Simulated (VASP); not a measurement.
# CoO (I4/mmm) in VASP: further runs

CoO is run at these levels: PBE+U; tasks: single point.

Everything below comes from runs of VASP 6.6.1. Logs are shortened: lines on timing, memory, paths and dates and some standing lists are left out, and cuts for length are marked.

## (1) The cell of the first run

The structure is tetragonal, space group I4/mmm (No. 139). The conventional cell has a = 3.113 Å, b = 3.113 Å, c = 4.351 Å, α = 90.00°, β = 90.00°, γ = 90.00°. Within 2.9 Å of Co (site symmetry 4/mmm) lie 6 O at 2.18 to 2.20 Å. Within 2.9 Å of O (site symmetry 4/mmm) lie 6 Co at 2.18 to 2.20 Å.

## (2) Single point, PBE+U

File INCAR:

```
SYSTEM = CoO
  PREC = Accurate
  ENCUT = 700
  EDIFF = 1E-6
  ISMEAR = 0
  SIGMA = 0.02
  LREAL = .FALSE.
  LASPH = .TRUE.
  NELM = 200
  ALGO = Normal
  ISIF = 2
  LWAVE = .FALSE.
  LCHARG = .FALSE.
  LMAXMIX = 4
  LDAU = .TRUE.
  LDAUTYPE = 2
  LDAUL = 2 -1
  LDAUU = 3.32 0
  LDAUJ = 0 0
  LDAUPRINT = 1
  GGA = PE
  NBANDS = 18
  GGA_COMPAT = .FALSE.
```

File KPOINTS:

```
Automatic mesh
0
G
  12 12 12
  0 0 0
```

File POSCAR:

```
CoO
1.0
   -1.5566785719      1.5566785719      2.1752722267
    1.5566785719     -1.5566785719      2.1752722267
    1.5566785719      1.5566785719     -2.1752722267
Co O
1 1
Direct
    0.0000000000      0.0000000000      0.0000000000
    0.5000000000      0.5000000000      0.0000000000
```

Potentials or basis: VASP PAW PBE potentials, release 64 (Co_sv, O).

Launch:

```
$ cat potpaw_PBE.64/Co_sv/POTCAR potpaw_PBE.64/O/POTCAR > POTCAR
$ mpirun -np 1 vasp_std > vasp.out
```

OUTCAR:

```text
SYSTEM = CoO
   PREC = Accurate
   ENCUT = 700
   EDIFF = 1E-6
   ISMEAR = 0
   LREAL = .FALSE.
   LASPH = .TRUE.
   NELM = 200
   ISIF = 2
   GGA = PE

 ion  position               nearest neighbor table
   1  0.000  0.000  0.000-   2 2.18   2 2.18   2 2.20   2 2.20   2 2.20   2 2.20
   2  0.500  0.500  0.000-   1 2.18   1 2.18   1 2.20   1 2.20   1 2.20   1 2.20

  LATTYP: Found a body centered tetragonal cell.
 ALAT       =     3.1133571438
 C/A-ratio  =     1.3973804650

  Lattice vectors:

 A1 = (  -1.5566785719,   1.5566785719,   2.1752722267)
 A2 = (   1.5566785719,  -1.5566785719,   2.1752722267)
 A3 = (   1.5566785719,   1.5566785719,  -2.1752722267)

Analysis of symmetry for initial positions (statically):
=====================================================================
 Subroutine PRICEL returns:
 Original cell was already a primitive cell.

 Routine SETGRP: Setting up the symmetry group for a
 body centered tetragonal supercell.

 Subroutine GETGRP returns: Found 16 space group operations
 (whereof 16 operations were pure point group operations)
 out of a pool of 16 trial point group operations.

The static configuration has the point symmetry D_4h.

Analysis of symmetry for dynamics (positions and initial velocities):
=====================================================================
 Subroutine PRICEL returns:
 Original cell was already a primitive cell.

 Routine SETGRP: Setting up the symmetry group for a
 body centered tetragonal supercell.

 Subroutine GETGRP returns: Found 16 space group operations
 (whereof 16 operations were pure point group operations)
 out of a pool of 16 trial point group operations.

The dynamic configuration has the point symmetry D_4h.

 Subroutine INISYM returns: Found 16 space group operations
 (whereof 16 operations are pure point group operations),
 and found     1 'primitive' translations

----------------------------------------------------------------------------------------

                                     Primitive cell

  volume of cell :      21.0849

  direct lattice vectors                    reciprocal lattice vectors
    -1.556678572  1.556678572  2.175272227     0.000000000  0.321196687  0.229856288
     1.556678572 -1.556678572  2.175272227     0.321196687  0.000000000  0.229856288
     1.556678572  1.556678572 -2.175272227     0.321196687  0.321196687  0.000000000

  length of vectors
     3.094883780  3.094883780  3.094883780     0.394969904  0.394969904  0.454240711

  position of ions in fractional coordinates (direct lattice)
     0.000000000  0.000000000  0.000000000
     0.500000000  0.500000000  0.000000000

  ion indices of the primitive-cell ions
   primitive index   ion index
                 1           1
                 2           2

----------------------------------------------------------------------------------------

 KPOINTS: Automatic mesh

Automatic generation of k-mesh.
 Grid dimensions read from file:
 generate k-points for:   12   12   12

 Generating k-lattice:

  Cartesian coordinates                     Fractional coordinates (reciprocal lattice)
     0.000000000  0.026766391  0.019154691     0.083333333  0.000000000 -0.000000000
     0.026766391  0.000000000  0.019154691     0.000000000  0.083333333 -0.000000000
     0.026766391  0.026766391  0.000000000     0.000000000  0.000000000  0.083333333

  Length of vectors
     0.032914159  0.032914159  0.037853393

  Shift w.r.t. Gamma in fractional coordinates (k-lattice)
     0.000000000  0.000000000  0.000000000

 Subroutine IBZKPT returns following result:
 ===========================================

 Found    163 irreducible k-points:

 Following reciprocal coordinates:
            Coordinates               Weight
  0.000000  0.000000  0.000000      1.000000
  0.083333  0.000000 -0.000000      8.000000
  0.166667  0.000000 -0.000000      8.000000
  0.250000  0.000000 -0.000000      8.000000
  0.333333  0.000000 -0.000000      8.000000
  0.416667  0.000000 -0.000000      8.000000
[... 16 lines left out ...]
  0.500000  0.166667 -0.000000     16.000000
 -0.416667  0.166667  0.000000     16.000000
 [... further k-points ...]
   k-points           NKPTS =    163   k-points in BZ     NKDIM =    163   number of bands    NBANDS=     18
   number of dos      NEDOS =    301   number of ions     NIONS =      2
   total plane-waves  NPLWV =  21952
   dimension x,y,z NGX =    28 NGY =   28 NGZ =   28
   dimension x,y,z NGXF=    56 NGYF=   56 NGZF=   56
   ions per type =               1   1
   NGX,Y,Z   is equivalent  to a cutoff of  15.04, 15.04, 15.04 a.u.
   NGXF,Y,Z  is equivalent  to a cutoff of  30.08, 30.08, 30.08 a.u.
 SYSTEM =  CoO
   PREC   = accura    normal or accurate (medium, high low for compatibility)
   ISTART =      0    job   : 0-new  1-cont  2-samecut
   ICHARG =      2    charge: 1-file 2-atom 10-const
   ISPIN  =      1    spin polarized calculation?
   LNONCOLLINEAR =      F non collinear calculations
   LSORBIT =      F    spin-orbit coupling
   LASPH  =      T    aspherical Exc in radial PAW
   ENCUT  =  700.0 eV  51.45 Ry    7.17 a.u.   6.68  6.68  6.68*2*pi/ulx,y,z
   NELM   =    200;   NELMIN=  2; NELMDL= -5     # of ELM steps
   EDIFF  = 0.1E-05   stopping-criterion for ELM
   LREAL  =      F    real-space projection
   EDIFFG = 0.1E-04   stopping-criterion for IOM
   NSW    =      0    number of steps for IOM
   IBRION =     -1    ionic relax: 0-MD 1-quasi-New 2-CG
   NFREE  =      0    steps in history (QN), initial steepest desc. (CG)
   ISIF   =      2    stress and relaxation
   ISYM   =      2    0-nonsym 1-usesym 2-fastsym
   POTIM  = 0.5000    time-step for ionic-motion
   TEBEG  =    0.0;   TEEND  =   0.0 temperature during run
   PSTRESS=    0.0 pullay stress
   NELECT =      23.0000    total number of electrons
   NUPDOWN=      -1.0000    fix difference up-down
   EMIN   =  10.00;   EMAX   =-10.00  energy-range for DOS
   EFERMI =   0.00;   METHOD = LEGACY
   ISMEAR =     0;   SIGMA  =   0.02  broadening in eV -4-tet -1-fermi 0-gaus
   EFERMI_NEDOS =   21; number of points for ismear=-14 and -15
   IALGO  =     38    algorithm
   IMIX   =      4    mixing-type and parameters
     AMIX     =   0.40;   BMIX     =  1.00
     AMIX_MAG =   1.60;   BMIX_MAG =  1.00
  volume/ion in A,a.u.               =      10.54        71.14
  Fermi-wavevector in a.u.,A,eV,Ry     =   1.685234  3.184631 38.640743  2.840014
  Thomas-Fermi vector in A             =   2.768114
   LORBIT       =      0    0 simple, 1 ext, 2 COOP (PROOUT), +10 PAW based schemes
 LDA+U is selected, type is set to LDAUTYPE =  2
   angular momentum for each species LDAUL =     2   -1
   U (eV)           for each species LDAUU =   3.3  0.0
   J (eV)           for each species LDAUJ =   0.0  0.0
   GGA     = PE    functional components
   LHFCALC =     F    Hartree Fock is set to
   AEXX    =    0.0000 exact exchange contribution
   IVDW    =     0    specifies the selected vdW correction
   LEPSILON=     F    determine dielectric tensor
   LRPA    =     F    only Hartree local field effects (RPA)
 non-spin polarized calculation
 Gauss-broadening in eV      SIGMA  =   0.02
  energy-cutoff  :      700.00
  volume of cell :       21.08
 maximum number of plane-waves:       903
   NGX = 13   NGY = 13   NGZ = 13

atom =   1  type =  1  l = 2

 onsite density matrix

spin component  1

  0.3660 -0.0000  0.0000 -0.0000 -0.0000
 -0.0000  0.9099  0.0000 -0.0000  0.0000
  0.0000  0.0000  0.3222  0.0000  0.0000
 -0.0000 -0.0000  0.0000  0.9099 -0.0000
 -0.0000  0.0000  0.0000 -0.0000  0.9089

spin component  2

  0.3660 -0.0000  0.0000 -0.0000 -0.0000
 -0.0000  0.9099  0.0000 -0.0000  0.0000
  0.0000  0.0000  0.3222  0.0000  0.0000
 -0.0000 -0.0000  0.0000  0.9099 -0.0000
 -0.0000  0.0000  0.0000 -0.0000  0.9089

 occupancies and eigenvectors

  o =  0.3222  v =  0.0000 -0.0000 -1.0000  0.0000 -0.0000  0.0000  0.0000  0.0000  0.0000  0.0000      0.0000  0.0000  0.0000  0.0000  0.0000  0.0000  0.0000  0.0000  0.0000  0.0000
  o =  0.3222  v =  0.0000  0.0000  0.0000  0.0000  0.0000  0.0000 -0.0000 -1.0000  0.0000 -0.0000      0.0000  0.0000  0.0000  0.0000  0.0000  0.0000  0.0000  0.0000  0.0000  0.0000
  o =  0.3660  v =  1.0000  0.0000  0.0000  0.0000  0.0000  0.0000  0.0000  0.0000  0.0000  0.0000      0.0000  0.0000  0.0000  0.0000  0.0000  0.0000  0.0000  0.0000  0.0000  0.0000
  o =  0.3660  v =  0.0000  0.0000  0.0000  0.0000  0.0000  1.0000  0.0000  0.0000  0.0000  0.0000      0.0000  0.0000  0.0000  0.0000  0.0000  0.0000  0.0000  0.0000  0.0000  0.0000
  o =  0.9089  v =  0.0000 -0.0000  0.0000  0.0000 -1.0000  0.0000  0.0000  0.0000  0.0000  0.0000      0.0000  0.0000  0.0000  0.0000  0.0000  0.0000  0.0000  0.0000  0.0000  0.0000
  o =  0.9089  v =  0.0000  0.0000  0.0000  0.0000  0.0000  0.0000 -0.0000  0.0000  0.0000 -1.0000      0.0000  0.0000  0.0000  0.0000  0.0000  0.0000  0.0000  0.0000  0.0000  0.0000
  o =  0.9099  v =  0.0000  0.0000  0.0000  0.0000  0.0000  0.0000 -0.0195 -0.0000  0.9998  0.0000      0.0000  0.0000  0.0000  0.0000  0.0000  0.0000  0.0000  0.0000  0.0000  0.0000
  o =  0.9099  v =  0.0000 -0.0195 -0.0000  0.9998  0.0000  0.0000  0.0000  0.0000  0.0000  0.0000      0.0000  0.0000  0.0000  0.0000  0.0000  0.0000  0.0000  0.0000  0.0000  0.0000
  o =  0.9099  v =  0.0000  0.0000  0.0000  0.0000  0.0000  0.0000 -0.9998 -0.0000 -0.0195  0.0000      0.0000  0.0000  0.0000  0.0000  0.0000  0.0000  0.0000  0.0000  0.0000  0.0000
  o =  0.9099  v =  0.0000 -0.9998 -0.0000 -0.0195  0.0000  0.0000  0.0000  0.0000  0.0000  0.0000      0.0000  0.0000  0.0000  0.0000  0.0000  0.0000  0.0000  0.0000  0.0000  0.0000

 number of electron      22.9999989 magnetization

 Free energy of the ion-electron system (eV)
  ---------------------------------------------------
  ext. energy  EPLUGINS =         0.00000000
  ---------------------------------------------------
  free energy    TOTEN  =        -9.90970631 eV

  energy without entropy =       -9.90884378  energy(sigma->0) =       -9.90927505

 E-fermi :   7.8143     XC(G=0): -12.1305

 val. band max:        7.8140841356   @ k =  -0.2500   0.0833   0.0000
 cond. band min:       7.8179634534   @ k =  -0.4167   0.4167   0.0000
 fundamental gap:      0.0038793178
 Fermi energy:         7.8143174086

 k-point     1 :       0.0000    0.0000    0.0000
  band No.  band energies     occupation
      1     -87.0234      2.00000
      2     -50.4038      2.00000
      3     -50.2813      2.00000
      4     -50.2813      2.00000
      5     -12.0137      2.00000
      6       4.5803      2.00000
[... 10 lines left out ...]
     17      25.0714      0.00000
     18      25.1254      0.00000
[... 466 lines left out ...]
      2     -50.4138      2.00000
      3     -50.2986      2.00000
      4     -50.2874      2.00000
      5     -11.1574      2.00000
      6       1.0486      2.00000
[... 10 lines left out ...]
     17      21.8322      0.00000
     18      25.8714      0.00000

 [... further k-points ...]
[... 5 lines left out ...]
  --------------------------------------------------------------------------------------
  -------------------------------------------------------------------------------------
  Total       -3.6289435     -3.6289435     -3.8113313      0.0000000      0.0000000     -0.0000000
  in kB     -275.7523882   -275.7523882   -289.6114895      0.0000000      0.0000000     -0.0000000
  external PRESSURE =    -280.3720886 kB  Pullay stress =       0.0000000 kB

 VOLUME and BASIS-vectors are now :
 -----------------------------------------------------------------------------
  energy-cutoff  :      700.00
  volume of cell :       21.08
      direct lattice vectors                 reciprocal lattice vectors
    -1.556678572  1.556678572  2.175272227     0.000000000  0.321196687  0.229856288
     1.556678572 -1.556678572  2.175272227     0.321196687  0.000000000  0.229856288
     1.556678572  1.556678572 -2.175272227     0.321196687  0.321196687  0.000000000

 POSITION                                       TOTAL-FORCE (eV/Angst)
 -----------------------------------------------------------------------------------
      0.00000      0.00000      0.00000        -0.000000     -0.000000     -0.000000
      0.00000      0.00000      2.17527         0.000000      0.000000      0.000000
 -----------------------------------------------------------------------------------
    total drift:                                0.000000     -0.000000     -0.000000

  FREE ENERGIE OF THE ION-ELECTRON SYSTEM (eV)
  ---------------------------------------------------
  free  energy   TOTEN  =        -9.9097063145 eV

  energy  without entropy=       -9.9088437823  energy(sigma->0) =       -9.90927505
```

It took 87 s on 1 thread of Intel Xeon Platinum 8488C (Sapphire Rapids), shared host; peak memory 0.22 GiB.

What came out:

```
Free energy            : -9.9097 eV
Pressure               : -28.0 GPa
Band gap on the k mesh : zero (an odd number of electrons rules out a gap without spin polarisation)
```

Eigenvalues of the final occupation matrices:
```
    site  spin  trace               eigenvalues
site 1 d     1   3.42  0.32 0.37 0.91 0.91 0.91
site 1 d     2   3.42  0.32 0.37 0.91 0.91 0.91
```

Caveat: the cell stands under tension; an odd number of electrons without spin polarisation forces a metal; a magnetic or distorted state may lie lower; the run has no spin polarisation; U without spin polarisation on a metal has little footing.

## (3) Single point, PBE+U

This run uses another cell than the first one, of 9.97 Å³/atom.

File INCAR:

```
SYSTEM = CoO
PREC     = Accurate       ! precision mode
ENCUT    = 700            ! plane-wave cutoff, eV
EDIFF    = 1E-6           ! SCF threshold, eV
ISMEAR   = 0              ! smearing method
SIGMA    = 0.02           ! smearing width, eV
LREAL    = .False.        ! projectors in reciprocal space
LASPH    = .True.         ! aspherical terms in the spheres
NELM     = 200            ! most SCF steps
ALGO     = Normal         ! electronic algorithm
ISIF     = 2              ! what is computed and relaxed
LWAVE    = .False.        ! write WAVECAR
LCHARG   = .False.        ! write CHGCAR
LMAXMIX  = 4              ! l up to which the mixer works
LDAU     = .True.         ! DFT+U
LDAUTYPE = 2            
LDAUL    = 2 -1           ! shell
LDAUU    = 3.32 0         ! U, eV
LDAUJ    = 0 0          
LDAUPRINT= 1            
GGA      = PE             ! functional
NBANDS   = 18             ! bands
GGA_COMPAT= .False.
```

File KPOINTS:

```
Automatic mesh
0
Gamma
  12 12 12
  0 0 0
```

File POSCAR:

```
CoO
1.0
   -1.5278445359      1.5278445359      2.1349801080
    1.5278445359     -1.5278445359      2.1349801080
    1.5278445359      1.5278445359     -2.1349801080
Co O
1 1
Direct
    0.0000000000      0.0000000000      0.0000000000
    0.5000000000      0.5000000000      0.0000000000
```

Potentials or basis: VASP PAW PBE potentials, release 64 (Co_sv, O).

Launch:

```
$ cat potpaw_PBE.64/Co_sv/POTCAR potpaw_PBE.64/O/POTCAR > POTCAR
$ mpirun -np 1 vasp_std > vasp.out
```

It took 99 s on 1 thread of AMD EPYC 7R13 (Zen 3), shared host; peak memory 0.19 GiB.

Results (log left out):

```yaml
Free_energy: -10.0886 eV
Pressure: -23.1 GPa
Band_gap_on_the_k_mesh: zero (an odd number of electrons rules out a gap without spin polarisation)
```

Stress tensor (GPa, compression positive):
```
-22.85   0.00   0.00
  0.00 -22.85   0.00
  0.00   0.00 -23.65
```

Levels at points of the mesh, in eV from the Fermi level:
```tsv
k point	band 10	band 11	band 12	band 13	band 14	band 15
(0.00, 0.00, 0.00)	-2.87	-2.77	-0.86	-0.81	0.85	16.57
(0.50, 0.00, 0.00)	-1.97	-1.64	1.48	1.60	4.95	9.01
(0.50, 0.50, 0.00)	-1.84	-1.80	-0.42	-0.05	5.96	9.39
(0.50, 0.50, 0.50)	-1.85	-1.85	-0.43	-0.02	5.98	9.54
```

Eigenvalues of the final occupation matrices:
```csv
site,spin,trace,eigenvalues
site 1 d,1,3.42,0.33 0.37 0.91 0.91 0.91
site 1 d,2,3.42,0.33 0.37 0.91 0.91 0.91
```

Caveat: the cell stands under tension; an odd number of electrons without spin polarisation forces a metal; a magnetic or distorted state may lie lower; the run has no spin polarisation; U without spin polarisation on a metal has little footing.
